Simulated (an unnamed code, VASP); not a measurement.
Two plane-wave programs on Al2GaN3

The input INCAR:

```
SYSTEM = Al2GaN3
PREC = Accurate
ENCUT = 600
EDIFF = 1E-6
ISMEAR = 0
SIGMA = 0.02
LREAL = .FALSE.
LASPH = .TRUE.
NELM = 60
ALGO = Normal
ISIF = 3
LWAVE = .FALSE.
LCHARG = .FALSE.
GGA = PE
IBRION = 2
NSW = 100
EDIFFG = -0.01
```

Contents of KPOINTS:

```
Automatic mesh
0
G
  14 14 14
  0 0 0
```

Contents of POSCAR:

```
Al2GaN3
1.0
   -1.4634511569      1.4634511569      6.2186688887
    1.4634511569     -1.4634511569      6.2186688887
    1.4634511569      1.4634511569     -6.2186688887
Al Ga N
2 1 3
Direct
    0.8322807037      0.8322807037      0.0000000000
    0.1677192963      0.1677192963      0.0000000000
    0.5000000000      0.5000000000      0.0000000000
    0.6696051623      0.6696051623      0.0000000000
    0.3303948377      0.3303948377      0.0000000000
    0.0000000000      0.0000000000      0.0000000000
```

Input for the unnamed code:

```yaml
crystal:
  lattice:
    - [-1.4634511569, 1.4634511569, 6.2186688887]
    - [1.4634511569, -1.4634511569, 6.2186688887]
    - [1.4634511569, 1.4634511569, -6.2186688887]
  atoms:
    - { symbol: Al, position: [0.8322807037, 0.8322807037, 0.0] }
    - { symbol: Al, position: [0.1677192963, 0.1677192963, 0.0] }
    - { symbol: Ga, position: [0.5, 0.5, 0.0] }
    - { symbol: "N", position: [0.6696051623, 0.6696051623, 0.0] }
    - { symbol: "N", position: [0.3303948377, 0.3303948377, 0.0] }
    - { symbol: "N", position: [0.0, 0.0, 0.0] }
basis:
  ecutwfc: 420
kpoints:
  mp_grid: { grid: [14, 14, 14] }
hamiltonian:
  xc: pbe
scf:
  occupations: { method: gaussian, width: 0.02 }
output:
  forces: true
  stress: true
  eigenvalues: true
relax:
  adjacent_minimum: "off"
  f_tol: 0.01
  max_steps: 80
  cell: { stress_tol: 0.05 }
```

Alike in both runs: task relaxation of cell and atoms; functional PBE; k mesh 14 × 14 × 14; occupations gaussian, width 0.02 eV; no spin polarisation.

|  | VASP | unnamed code |
| --- | --- | --- |
| version | VASP 6.6.1 | unnamed code |
| potentials or method | VASP PAW PBE potentials, release 64 (Al, Ga_d, N), cutoff 600 eV | scalar-relativistic, plane waves, PAW |
| valence electrons in the cell | 34 | 34 |

VASP gave:

- gap on the k mesh at the Fermi level, each at its own relaxed structure (eV): 2.45
- relaxed volume (Å³/atom): 8.88
- relaxed length of the cell vector where the two differ most (Å): 6.555

Q: Which values does the unnamed code return?

A: gap on the k mesh at the Fermi level, each at its own relaxed structure (eV): 2.47; relaxed volume (Å³/atom): 8.88; relaxed length of the cell vector where the two differ most (Å): 6.554.

Time and hardware:

|  | unnamed code | VASP |
| --- | --- | --- |
| wall time | 19 s | not given |
| run on | 1 thread | 1 core |
| processor | Intel Xeon 6975P-C (Granite Rapids) | virtual AMD Turin |
| launch command | `dft run input.yaml --threads 1 --pin off --max-ram 2560MiB --backend cpu --events-out ev --progress --plain --runs-dir out` | `mpirun -np 1 vasp_std > vasp.out` |

Each run was timed once on a host shared with other jobs, which can slow it. The unnamed code's time covers its whole relaxation, of 2 steps. The unnamed code was a development build.
